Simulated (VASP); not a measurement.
# TiC (Fm-3m) in VASP: elastic constants with PBE

Aim: the elastic constants of TiC with PBE.

Program: VASP 6.6.1. These are calculated values, not measurements. Logs are shortened: lines on timing, memory, paths and dates and some standing lists are left out, and cuts for length are marked.

## 1. The cell of the first run

The structure is cubic, space group Fm-3m (No. 225). Conventional cell: a = 4.319 Å, b = 4.319 Å, c = 4.319 Å, α = 90.00°, β = 90.00°, γ = 90.00°. Within 2.9 Å of Ti (site symmetry m-3m) lie 6 C at 2.16 Å. Within 2.9 Å of C (site symmetry m-3m) lie 6 Ti at 2.16 Å.

## 2. Elastic constants, PBE

The input, INCAR:

```
SYSTEM = TiC
ALGO = Normal
EDIFF = 1E-8
ENCUT = 600
GGA = PE
IBRION = 6
ISIF = 3
ISMEAR = 1
LASPH = .TRUE.
LCHARG = .TRUE.
LREAL = .FALSE.
LWAVE = .FALSE.
NELM = 80
NFREE = 2
NSW = 1
POTIM = 0.015
PREC = Accurate
SIGMA = 0.1
```

The input, KPOINTS:

```
k-points
0
G
  20 20 20
  0 0 0
```

The input, POSCAR:

```
TiC
1.0
    0.0000000000      2.1593000000      2.1593000000
    2.1593000000      0.0000000000      2.1593000000
    2.1593000000      2.1593000000      0.0000000000
Ti C
1 1
Direct
    0.0000000000      0.0000000000      0.0000000000
    0.5000000000      0.5000000000      0.5000000000
```

Potentials or basis: VASP PAW PBE potentials, release 64 (Ti_sv, C).

The run is started by

```console
$ cat potpaw_PBE.64/Ti_sv/POTCAR potpaw_PBE.64/C/POTCAR > POTCAR
$ mpirun -np 1 vasp_std > vasp.out
```

OUTCAR:

```text
SYSTEM = TiC
   EDIFF = 1E-8
   ENCUT = 600
   GGA = PE
   IBRION = 6
   ISIF = 3
   ISMEAR = 1
   LASPH = .TRUE.
   LREAL = .FALSE.
   NELM = 80
   NFREE = 2
   NSW = 1
   POTIM = 0.015
   PREC = Accurate

 ion  position               nearest neighbor table
   1  0.000  0.000  0.000-   2 2.16   2 2.16   2 2.16   2 2.16   2 2.16   2 2.16
   2  0.500  0.500  0.500-   1 2.16   1 2.16   1 2.16   1 2.16   1 2.16   1 2.16

  LATTYP: Found a face centered cubic cell.
 ALAT       =     4.3186000000

  Lattice vectors:

 A1 = (   0.0000000000,   2.1593000000,   2.1593000000)
 A2 = (   2.1593000000,   0.0000000000,   2.1593000000)
 A3 = (   2.1593000000,   2.1593000000,   0.0000000000)

Analysis of symmetry for initial positions (statically):
=====================================================================
 Subroutine PRICEL returns:
 Original cell was already a primitive cell.

 Routine SETGRP: Setting up the symmetry group for a
 face centered cubic supercell.

 Subroutine GETGRP returns: Found 48 space group operations
 (whereof 48 operations were pure point group operations)
 out of a pool of 48 trial point group operations.

The static configuration has the point symmetry O_h .

Analysis of symmetry for dynamics (positions and initial velocities):
=====================================================================
 Subroutine PRICEL returns:
 Original cell was already a primitive cell.

 Routine SETGRP: Setting up the symmetry group for a
 face centered cubic supercell.

 Subroutine GETGRP returns: Found 48 space group operations
 (whereof 48 operations were pure point group operations)
 out of a pool of 48 trial point group operations.

The dynamic configuration has the point symmetry O_h .

 Subroutine INISYM returns: Found 48 space group operations
 (whereof 48 operations are pure point group operations),
 and found     1 'primitive' translations

----------------------------------------------------------------------------------------

                                     Primitive cell

  volume of cell :      20.1358

  direct lattice vectors                    reciprocal lattice vectors
     0.000000000  2.159300000  2.159300000    -0.231556523  0.231556523  0.231556523
     2.159300000  0.000000000  2.159300000     0.231556523 -0.231556523  0.231556523
     2.159300000  2.159300000  0.000000000     0.231556523  0.231556523 -0.231556523

  length of vectors
     3.053711345  3.053711345  3.053711345     0.401067663  0.401067663  0.401067663

  position of ions in fractional coordinates (direct lattice)
     0.000000000  0.000000000  0.000000000
     0.500000000  0.500000000  0.500000000

  ion indices of the primitive-cell ions
   primitive index   ion index
                 1           1
                 2           2

----------------------------------------------------------------------------------------

 KPOINTS: k-points

Automatic generation of k-mesh.
 Grid dimensions read from file:
 generate k-points for:   20   20   20

 Generating k-lattice:

[... 113 lines left out ...]

  FORCE on cell =-STRESS in cart. coord.  units (eV):
  Direction    XX          YY          ZZ          XY          YZ          ZX
  --------------------------------------------------------------------------------------
  -------------------------------------------------------------------------------------
  Total        0.3342843      0.3342843      0.3342843     -0.0000000      0.0000000      0.0000000
  in kB       26.5985325     26.5985325     26.5985325     -0.0000000      0.0000000      0.0000000
  external PRESSURE =      26.5985325 kB  Pullay stress =       0.0000000 kB
[... 89 lines left out ...]
  FREE ENERGIE OF THE ION-ELECTRON SYSTEM (eV)
  ---------------------------------------------------
  free  energy   TOTEN  =       -18.6953056084 eV

  energy  without entropy=      -18.6953537263  energy(sigma->0) =      -18.69532165

[... ionic steps 4 to 14 ...]

--------------------------------------- Ionic step       15  -------------------------------------------

 number of electron      16.0000001 magnetization

------------------------ aborting loop because EDIFF is reached ----------------------------------------
[... 67 lines left out ...]
--------------------------------------- Ionic step       17  -------------------------------------------

 number of electron      16.0000002 magnetization

 Free energy of the ion-electron system (eV)
  ---------------------------------------------------
  ext. energy  EPLUGINS =         0.00000000
  ---------------------------------------------------
  free energy    TOTEN  =       -18.70719580 eV

  energy without entropy =      -18.70719685  energy(sigma->0) =      -18.70719615

 E-fermi :   9.5365     XC(G=0): -12.7438

 val. band max:        9.5114476509   @ k =   0.4500   0.4000   0.0000
 cond. band min:       9.5456719933   @ k =   0.0000   0.2500   0.2000
 fundamental gap:      0.0342243424
 Fermi energy:         9.5365493073

 k-point     1 :       0.0000    0.0000    0.0000
  band No.  band energies     occupation
      1     -47.0484      2.00000
      2     -23.0683      2.00000
      3     -23.0683      2.00000
      4     -23.0681      2.00000
      5      -2.9200      2.00000
      6      10.2039     -0.00000
      7      10.2039     -0.00000
      8      10.2125     -0.00000
      9      11.0933     -0.00000
     10      11.2163     -0.00000
     11      11.2163     -0.00000
     12      11.2473     -0.00000
[... 331 lines left out ...]
 k-point    24 :      -0.3500    0.0500    0.0000
  band No.  band energies     occupation
      1     -46.9843      2.00000
      2     -23.4954      2.00000
      3     -23.1239      2.00000
      4     -23.1055      2.00000
      5      -0.3514      2.00000
      6       4.8698      2.00000
      7       6.8881      2.00000
      8       7.0084      2.00000
      9      11.9070      0.00000
     10      12.1479      0.00000
     11      13.1199      0.00000
     12      16.5328      0.00000

 [... further k-points ...]

------------------------ aborting loop because EDIFF is reached ----------------------------------------

  FORCE on cell =-STRESS in cart. coord.  units (eV):
  Direction    XX          YY          ZZ          XY          YZ          ZX
  --------------------------------------------------------------------------------------
  -------------------------------------------------------------------------------------
  Total        0.3430235      0.3347478      0.3347478      0.0000000      0.0000000      0.0000000
  in kB       27.2938931     26.6354051     26.6354051      0.0000000      0.0000000      0.0000000
  external PRESSURE =      26.8549011 kB  Pullay stress =       0.0000000 kB
[... 17 lines left out ...]
  FREE ENERGIE OF THE ION-ELECTRON SYSTEM (eV)
  ---------------------------------------------------
  free  energy   TOTEN  =       -18.7071957963 eV

  energy  without entropy=      -18.7071968486  energy(sigma->0) =      -18.70719615

 INTERNAL STRAIN TENSORS FROM STRAINED CELLS
 ============================================

 INTERNAL STRAIN TENSOR FOR ION    1 for displacements in x,y,z  (eV/Angst):
          X           Y           Z          XY          YZ          ZX
  --------------------------------------------------------------------------------
  x    -0.00000    -0.00000     0.00000     0.00000     0.00000     0.00000
  y    -0.00000    -0.00000     0.00000     0.00000    -0.00000     0.00000
  z    -0.00000     0.00000     0.00000     0.00000     0.00000     0.00000

 INTERNAL STRAIN TENSORS FROM DISPLACED ATOMS
 ============================================

 INTERNAL STRAIN TENSOR FOR ION    1 for displacements in x,y,z  (eV/Angst):
          X           Y           Z          XY          YZ          ZX
  --------------------------------------------------------------------------------
  x     0.00000     0.00000     0.00000     0.00000     0.00000     0.00000
  y     0.00000     0.00000     0.00000     0.00000     0.00000     0.00000
  z     0.00000     0.00000     0.00000     0.00000     0.00000     0.00000

 INTERNAL STRAIN TENSOR FOR ION    2 for displacements in x,y,z  (eV/Angst):
          X           Y           Z          XY          YZ          ZX
  --------------------------------------------------------------------------------
  x     0.00000     0.00000     0.00000     0.00000     0.00000     0.00000
  y     0.00000     0.00000     0.00000     0.00000     0.00000     0.00000
  z     0.00000     0.00000     0.00000     0.00000     0.00000     0.00000

 Eigenvectors and eigenvalues of the dynamical matrix
 ----------------------------------------------------

   1 f  =   15.818400 THz    99.389938 2PiTHz  527.645023 cm-1    65.419616 meV
             X         Y         Z           dx          dy          dz
      0.000000  0.000000  0.000000     0.000000   -0.447850    0.000000
      2.159300  2.159300  2.159300     0.000000    0.894109    0.000000
[... 21 lines left out ...]
   6 f/i=    0.000441 THz     0.002770 2PiTHz    0.014703 cm-1     0.001823 meV
             X         Y         Z           dx          dy          dz
      0.000000  0.000000  0.000000     0.838464   -0.305390    0.056078
      2.159300  2.159300  2.159300     0.419979   -0.152967    0.028089

--------------------------------------------------------------------------------------------------------

 ELASTIC MODULI CONTR FROM IONIC RELAXATION (kBar)
 Direction    XX          YY          ZZ          XY          YZ          ZX
 --------------------------------------------------------------------------------
 XX           0.0000      0.0000      0.0000      0.0000      0.0000      0.0000
 YY           0.0000      0.0000      0.0000      0.0000      0.0000      0.0000
 ZZ           0.0000      0.0000      0.0000      0.0000      0.0000      0.0000
 XY           0.0000      0.0000      0.0000      0.0000      0.0000      0.0000
 YZ           0.0000      0.0000      0.0000      0.0000      0.0000      0.0000
 ZX           0.0000      0.0000      0.0000      0.0000      0.0000      0.0000
 --------------------------------------------------------------------------------

 TOTAL ELASTIC MODULI (kBar)
 Direction    XX          YY          ZZ          XY          YZ          ZX
 --------------------------------------------------------------------------------
 XX        5335.7179   1186.0082   1186.0082      0.0000     -0.0000      0.0000
 YY        1186.0082   5335.7179   1186.0082     -0.0000      0.0000     -0.0000
 ZZ        1186.0082   1186.0082   5335.7179     -0.0000     -0.0000      0.0000
 XY           0.0000     -0.0000     -0.0000   1719.1945      0.0000     -0.0000
 YZ          -0.0000      0.0000     -0.0000      0.0000   1719.1945      0.0000
 ZX           0.0000     -0.0000      0.0000     -0.0000      0.0000   1719.1945
 --------------------------------------------------------------------------------
```

It took 17 min on 1 thread of Intel Xeon 6975P-C (Granite Rapids), shared host; peak memory 1.2 GiB.

What came out:

```yaml
Elastic_constants_C11_C12_C44: 536, 121, 172 GPa
Voigt_bulk_modulus: 260 GPa
Highest_phonon_frequency_at_Γ: 528 cm⁻¹
```

Phonon frequencies in cm⁻¹ (negative: imaginary):
```
              q point        frequencies
(0.000, 0.000, 0.000)  0 0 0 528 528 528
```

Elastic tensor in Voigt notation (GPa, in the Cartesian axes of the cell as first typed):
```
536 121 121   0   0   0
121 536 121   0   0   0
121 121 536   0   0   0
  0   0   0 172   0   0
  0   0   0   0 172   0
  0   0   0   0   0 172
```

Clamped-ion elastic tensor (GPa):
```
536 121 121   0   0   0
121 536 121   0   0   0
121 121 536   0   0   0
  0   0   0 172   0   0
  0   0   0   0 172   0
  0   0   0   0   0 172
```

On the elastic constants: the cell is under a pressure of 2.7 GPa, the mean of the first three numbers on the first "in kB" line of OUTCAR. With IBRION = 6, VASP's tables follow a convention in which the nine constants of the upper-left block (C11, C12, …, C33) lack the cell's pressure, while stability, moduli and sound speeds follow from the slopes of stress against strain, which include it. So 2.7 GPa was added to those nine, and the others, such as C44, are unchanged. That makes C11 536 GPa in place of 534, and the Voigt bulk modulus 260 GPa in place of 257. The table in the OUTCAR excerpt is as VASP printed it.

Caveat: the cell is under stress, which shifts elastic constants.
